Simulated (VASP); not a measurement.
A run of VASP 6.6.1 is set up as follows.

File INCAR:

```
SYSTEM = InP
  PREC = Accurate
  ENCUT = 400
  EDIFF = 1E-6
  ISMEAR = -1
  SIGMA = 0.02
  LREAL = .FALSE.
  LASPH = .TRUE.
  NELM = 120
  ALGO = Normal
  ISIF = 2
  LWAVE = .FALSE.
  LCHARG = .TRUE.
  LDIPOL = .TRUE.
  IDIPOL = 3
  DIPOL = 0.5 0.5 0.333
  LELF = .TRUE.
  LVHAR = .TRUE.
  LVACPOTAV = .TRUE.
  NBANDS = 16
  GGA_COMPAT = .FALSE.
  NELMDL = -8
```

The input KPOINTS:

```
Automatic mesh
0
G
  6 6 1
  0 0 0
```

Contents of POSCAR:

```
InP
1.0
    4.1363041322      0.0000000000      0.0000000000
   -2.0681520661      3.5821444562      0.0000000000
    0.0000000000      0.0000000000     24.6000000000
In P
1 1
Direct
    0.3333333333      0.6666666667      0.3238543317
    0.6666666667      0.3333333333      0.3428123349
```

Potentials or basis: VASP PAW LDA potentials, release 64 (In_d, P).

Launch:

```console
$ cat potpaw_LDA.64/In_d/POTCAR potpaw_LDA.64/P/POTCAR > POTCAR
$ mpirun -np 1 vasp_std > vasp.out
```

(1) What does it give for the largest force?

(2) What does it give for the band gap on the k mesh?

Results:

(1) 0.009 eV/Å.

(2) 1.20 eV (least direct gap 1.35 eV).

Caveat: spin-orbit coupling is left out, which moves the levels of the heavy elements.

Timing: a run of the LDA single point behind this (2 atoms in its input) needed 42 s (wall time) on one MPI rank of Intel Xeon 8481C. The host was shared, so the time is rough.
